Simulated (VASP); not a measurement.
# CdF2 (P6_3mc) in VASP: single point with PBE+D3(BJ)

Aim: the single point of CdF2 with PBE+D3(BJ).

Program: VASP 6.6.1. These are calculated values, not measurements. Logs are shortened: lines on timing, memory, paths and dates and some standing lists are left out, and cuts for length are marked.

**1. The cell of the first run**

It takes space group P6_3mc (No. 186, hexagonal). Conventional cell: a = 3.653 Å, b = 3.653 Å, c = 7.176 Å, α = 90.00°, β = 90.00°, γ = 120.00°. Cd (site symmetry 3m) has 7 F at 2.26 to 2.59 Å within 3.0 Å. F (site symmetry 3m) has 3 Cd at 2.26 Å and 6 F at 2.76 to 2.77 Å within 3.0 Å. Within 3.1 Å of F (site symmetry 3m) lie 4 Cd at 2.33 to 2.59 Å and 6 F at 2.76 to 2.77 Å.

**2. Single point, PBE+D3(BJ)**

INCAR reads:

```
ALGO     = Normal         # electronic algorithm
EDIFF    = 1E-6           # SCF threshold, eV
ENCUT    = 600            # plane-wave cutoff, eV
GGA      = PE             # functional
GGA_COMPAT= False        
ISIF     = 2              # what is computed and relaxed
ISMEAR   = 0              # smearing method
IVDW     = 12             # dispersion correction
LASPH    = True           # aspherical terms in the spheres
LCHARG   = True           # write CHGCAR
LELF     = True           # ELF
LREAL    = False          # projectors in reciprocal space
LVHAR    = True         
LWAVE    = False          # write WAVECAR
NBANDS   = 43             # bands
NELM     = 120            # most SCF steps
PREC     = Accurate       # precision mode
SIGMA    = 0.1            # smearing width, eV
```

KPOINTS reads:

```
k-points
0
Gamma
  6 6 4
```

POSCAR reads:

```
CdF2
1.0
    3.6532627841      0.0000000000      0.0000000000
   -1.8266313921      3.1638183777      0.0000000000
    0.0000000000      0.0000000000      7.1760141322
Cd F
2 4
Direct
    0.6666666667      0.3333333333      0.6641909629
    0.3333333333      0.6666666667      0.1641909629
    0.0000000000      0.0000000000      0.7766589235
    0.3333333333      0.6666666667      0.5253790936
    0.6666666667      0.3333333333      0.0253790936
    0.0000000000      0.0000000000      0.2766589235
```

Potentials or basis: VASP PAW PBE potentials, release 64 (Cd_sv_GW, F).

Started as:

```
$ cat potpaw_PBE.64/Cd_sv_GW/POTCAR potpaw_PBE.64/F/POTCAR > POTCAR
$ mpirun -np 1 vasp_std > vasp.out
```

OUTCAR:

```text
EDIFF = 1E-6
   ENCUT = 600
   GGA = PE
   ISIF = 2
   ISMEAR = 0
   IVDW = 12
   LASPH = True
   LREAL = False
   NELM = 120
   PREC = Accurate
 IVDW          = 12

 ion  position               nearest neighbor table
   1  0.667  0.333  0.664-   3 2.26   3 2.26   3 2.26
   2  0.333  0.667  0.164-   6 2.26   6 2.26   6 2.26
   3  0.000  0.000  0.777-   1 2.26   1 2.26   1 2.26
   4  0.333  0.667  0.525-
   5  0.667  0.333  0.025-
   6  0.000  0.000  0.277-   2 2.26   2 2.26   2 2.26

  LATTYP: Found a hexagonal cell.
 ALAT       =     3.6532627841
 C/A-ratio  =     1.9642753769

  Lattice vectors:

 A1 = (   3.6532627841,   0.0000000000,   0.0000000000)
 A2 = (  -1.8266313921,   3.1638183777,   0.0000000000)
 A3 = (   0.0000000000,   0.0000000000,   7.1760141322)

Analysis of symmetry for initial positions (statically):
=====================================================================
 Subroutine PRICEL returns:
 Original cell was already a primitive cell.

 Routine SETGRP: Setting up the symmetry group for a
 hexagonal supercell.

 Subroutine GETGRP returns: Found 12 space group operations
 (whereof  6 operations were pure point group operations)
 out of a pool of 24 trial point group operations.

The static configuration has the point symmetry C_3v.
 The point group associated with its full space group is C_6v.

Analysis of symmetry for dynamics (positions and initial velocities):
=====================================================================
 Subroutine PRICEL returns:
 Original cell was already a primitive cell.

 Routine SETGRP: Setting up the symmetry group for a
 hexagonal supercell.

 Subroutine GETGRP returns: Found 12 space group operations
 (whereof  6 operations were pure point group operations)
 out of a pool of 24 trial point group operations.

The dynamic configuration has the point symmetry C_3v.
 The point group associated with its full space group is C_6v.

 Subroutine INISYM returns: Found 12 space group operations
 (whereof  6 operations are pure point group operations),
 and found     1 'primitive' translations

----------------------------------------------------------------------------------------

                                     Primitive cell

  volume of cell :      82.9422

  direct lattice vectors                    reciprocal lattice vectors
     3.653262784  0.000000000  0.000000000     0.273727914  0.158036885  0.000000000
    -1.826631392  3.163818378  0.000000000     0.000000000  0.316073769  0.000000000
     0.000000000  0.000000000  7.176014132     0.000000000  0.000000000  0.139353126

  length of vectors
     3.653262784  3.653262784  7.176014132     0.316073769  0.316073769  0.139353126

  position of ions in fractional coordinates (direct lattice)
     0.666666667  0.333333333  0.664190963
     0.333333333  0.666666667  0.164190963
     0.000000000  0.000000000  0.776658924
     0.333333333  0.666666667  0.525379094
     0.666666667  0.333333333  0.025379094
     0.000000000  0.000000000  0.276658924

  ion indices of the primitive-cell ions
   primitive index   ion index
                 1           1
                 2           2
                 3           3
                 4           4
                 5           5
                 6           6

----------------------------------------------------------------------------------------

 KPOINTS: k-points

Automatic generation of k-mesh.
 Grid dimensions read from file:
 generate k-points for:    6    6    4

 Generating k-lattice:

  Cartesian coordinates                     Fractional coordinates (reciprocal lattice)
     0.045621319  0.026339481  0.000000000     0.166666667  0.000000000  0.000000000
     0.000000000  0.052678962  0.000000000     0.000000000  0.166666667  0.000000000
     0.000000000  0.000000000  0.034838281     0.000000000  0.000000000  0.250000000

  Length of vectors
     0.052678962  0.052678962  0.034838281

  Shift w.r.t. Gamma in fractional coordinates (k-lattice)
     0.000000000  0.000000000  0.000000000

 Subroutine IBZKPT returns following result:
 ===========================================

 Found     21 irreducible k-points:

 Following reciprocal coordinates:
            Coordinates               Weight
  0.000000  0.000000  0.000000      1.000000
  0.166667 -0.000000  0.000000      6.000000
  0.333333 -0.000000  0.000000      6.000000
  0.500000 -0.000000  0.000000      3.000000
  0.166667  0.166667  0.000000      6.000000
  0.333333  0.166667  0.000000     12.000000
[... 13 lines left out ...]
  0.333333  0.166667  0.500000     12.000000
  0.333333  0.333333  0.500000      2.000000
   k-points           NKPTS =     21   k-points in BZ     NKDIM =     21   number of bands    NBANDS=     43
   number of dos      NEDOS =    301   number of ions     NIONS =      6
   total plane-waves  NPLWV =  54000
   dimension x,y,z NGX =    30 NGY =   30 NGZ =   60
   dimension x,y,z NGXF=    60 NGYF=   60 NGZF=  120
   ions per type =               2   4
   NGX,Y,Z   is equivalent  to a cutoff of  13.65, 13.65, 13.90 a.u.
   NGXF,Y,Z  is equivalent  to a cutoff of  27.30, 27.30, 27.80 a.u.
 SYSTEM =  unknown system
   PREC   = accura    normal or accurate (medium, high low for compatibility)
   ISTART =      0    job   : 0-new  1-cont  2-samecut
   ICHARG =      2    charge: 1-file 2-atom 10-const
   ISPIN  =      1    spin polarized calculation?
   LNONCOLLINEAR =      F non collinear calculations
   LSORBIT =      F    spin-orbit coupling
   LASPH  =      T    aspherical Exc in radial PAW
   ENCUT  =  600.0 eV  44.10 Ry    6.64 a.u.   7.30  7.30 14.33*2*pi/ulx,y,z
   NELM   =    120;   NELMIN=  2; NELMDL= -5     # of ELM steps
   EDIFF  = 0.1E-05   stopping-criterion for ELM
   LREAL  =      F    real-space projection
   EDIFFG = 0.1E-04   stopping-criterion for IOM
   NSW    =      0    number of steps for IOM
   IBRION =     -1    ionic relax: 0-MD 1-quasi-New 2-CG
   NFREE  =      0    steps in history (QN), initial steepest desc. (CG)
   ISIF   =      2    stress and relaxation
   ISYM   =      2    0-nonsym 1-usesym 2-fastsym
   POTIM  = 0.5000    time-step for ionic-motion
   TEBEG  =    0.0;   TEEND  =   0.0 temperature during run
   PSTRESS=    0.0 pullay stress
   NELECT =      68.0000    total number of electrons
   NUPDOWN=      -1.0000    fix difference up-down
   EMIN   =  10.00;   EMAX   =-10.00  energy-range for DOS
   EFERMI =   0.00;   METHOD = LEGACY
   ISMEAR =     0;   SIGMA  =   0.10  broadening in eV -4-tet -1-fermi 0-gaus
   EFERMI_NEDOS =   21; number of points for ismear=-14 and -15
   IALGO  =     38    algorithm
   IMIX   =      4    mixing-type and parameters
     AMIX     =   0.40;   BMIX     =  1.00
     AMIX_MAG =   1.60;   BMIX_MAG =  1.00
  volume/ion in A,a.u.               =      13.82        93.29
  Fermi-wavevector in a.u.,A,eV,Ry     =   1.532213  2.895463 31.942092  2.347678
  Thomas-Fermi vector in A             =   2.639450
   LORBIT       =      0    0 simple, 1 ext, 2 COOP (PROOUT), +10 PAW based schemes
   GGA     = PE    functional components
   LHFCALC =     F    Hartree Fock is set to
   AEXX    =    0.0000 exact exchange contribution
   IVDW    =    12    specifies the selected vdW correction
   LEPSILON=     F    determine dielectric tensor
   LRPA    =     F    only Hartree local field effects (RPA)
 non-spin polarized calculation
 Gauss-broadening in eV      SIGMA  =   0.10
  energy-cutoff  :      600.00
  volume of cell :       82.94
 maximum number of plane-waves:      2807
 NGX is ok and might be reduce to    30
   NGX = 15   NGY = 15   NGZ = 29

 number of electron      67.9999981 magnetization

 Free energy of the ion-electron system (eV)
  ---------------------------------------------------
  ext. energy  EPLUGINS =         0.00000000
  ---------------------------------------------------
  free energy    TOTEN  =       -21.63478497 eV

  energy without entropy =      -21.63478497  energy(sigma->0) =      -21.63478497

 E-fermi :   0.8660     XC(G=0): -10.2549

 val. band max:        0.1582934350   @ k =   0.5000  -0.0000   0.0000
 cond. band min:       2.9947162712   @ k =   0.0000   0.0000   0.0000
 fundamental gap:      2.8364228362
 Fermi energy:         0.8660163146

 k-point     1 :       0.0000    0.0000    0.0000
  band No.  band energies     occupation
      1     -98.4790      2.00000
      2     -98.4790      2.00000
      3     -59.6268      2.00000
      4     -59.6260      2.00000
      5     -59.5475      2.00000
      6     -59.5475      2.00000
[... 35 lines left out ...]
     42      14.8155      0.00000
     43      17.1779      0.00000

 k-point     2 :       0.1667   -0.0000    0.0000
  band No.  band energies     occupation
      1     -98.4790      2.00000
      2     -98.4790      2.00000
      3     -59.6267      2.00000
      4     -59.6260      2.00000
      5     -59.5486      2.00000
      6     -59.5483      2.00000
[... 35 lines left out ...]
     42      14.9053      0.00000
     43      15.6383      0.00000

 k-point     3 :       0.3333   -0.0000    0.0000
  band No.  band energies     occupation
      1     -98.4789      2.00000
      2     -98.4789      2.00000
      3     -59.6264      2.00000
      4     -59.6260      2.00000
      5     -59.5502      2.00000
      6     -59.5502      2.00000
[... 35 lines left out ...]
     42      14.6285      0.00000
     43      15.0281      0.00000

 k-point     4 :       0.5000   -0.0000    0.0000
  band No.  band energies     occupation
      1     -98.4789      2.00000
      2     -98.4789      2.00000
      3     -59.6262      2.00000
      4     -59.6261      2.00000
      5     -59.5512      2.00000
      6     -59.5512      2.00000
[... 725 lines left out ...]
     42      14.0592      0.00000
     43      16.4029      0.00000

 k-point    20 :       0.3333    0.1667    0.5000
  band No.  band energies     occupation
      1     -98.4789      2.00000
      2     -98.4789      2.00000
      3     -59.6261      2.00000
      4     -59.6261      2.00000
      5     -59.5507      2.00000
      6     -59.5507      2.00000
[... 35 lines left out ...]
     42      13.6707      0.00000
     43      15.6265      0.00000

 k-point    21 :       0.3333    0.3333    0.5000
  band No.  band energies     occupation
      1     -98.4788      2.00000
      2     -98.4788      2.00000
      3     -59.6261      2.00000
      4     -59.6261      2.00000
      5     -59.5502      2.00000
      6     -59.5502      2.00000
[... 35 lines left out ...]
     42      13.4927      0.00000
     43      15.8192      0.00000

------------------------ aborting loop because EDIFF is reached ----------------------------------------

 Edisp (eV)   -0.94897

 E8    (eV) :    -0.3594

  FORCE on cell =-STRESS in cart. coord.  units (eV):
  Direction    XX          YY          ZZ          XY          YZ          ZX
  --------------------------------------------------------------------------------------
  -------------------------------------------------------------------------------------
  Total      -0.29559    -0.29559    -0.48063     0.00000     0.00000     0.00000
  in kB      -5.70992    -5.70992    -9.28414     0.00000     0.00000     0.00000
  external pressure =       -6.90 kB  Pullay stress =        0.00 kB

 VOLUME and BASIS-vectors are now :
 -----------------------------------------------------------------------------
  energy-cutoff  :      600.00
  volume of cell :       82.94
      direct lattice vectors                 reciprocal lattice vectors
     3.653262784  0.000000000  0.000000000     0.273727914  0.158036885  0.000000000
    -1.826631392  3.163818378  0.000000000     0.000000000  0.316073769  0.000000000
     0.000000000  0.000000000  7.176014132     0.000000000  0.000000000  0.139353126

 POSITION                                       TOTAL-FORCE (eV/Angst)
 -----------------------------------------------------------------------------------
      1.82663      1.05461      4.76624        -0.000000      0.000000      0.014568
     -0.00000      2.10921      1.17824         0.000000     -0.000000      0.014568
      0.00000      0.00000      5.57332        -0.000000     -0.000000     -0.003156
     -0.00000      2.10921      3.77013        -0.000000      0.000000     -0.011412
      1.82663      1.05461      0.18212         0.000000     -0.000000     -0.011412
      0.00000      0.00000      1.98531         0.000000      0.000000     -0.003156
 -----------------------------------------------------------------------------------
    total drift:                               -0.000001      0.000001     -0.005293

  FREE ENERGIE OF THE ION-ELECTRON SYSTEM (eV)
  ---------------------------------------------------
  free  energy   TOTEN  =       -22.5837557134 eV

  energy  without entropy=      -22.5837557134  energy(sigma->0) =      -22.58375571
```

It took 62 s on 1 thread of Intel Xeon 6975P-C (Granite Rapids), shared host; peak memory 0.28 GiB.

What came out:

```yaml
Free_energy: -22.5838 eV
Pressure: -0.7 GPa
Largest_force: 0.015 eV/Å
Band_gap_on_the_k_mesh: 2.84 eV (least direct gap 2.96 eV)
Dispersion_energy_per_atom: -0.158 eV
```

Forces in eV/Å, atoms in the order of the input:
```
Cd   0.000  0.000  0.015
Cd   0.000  0.000  0.015
F    0.000  0.000 -0.003
F    0.000  0.000 -0.011
F    0.000  0.000 -0.011
F    0.000  0.000 -0.003
```

A k mesh can miss the band edges.
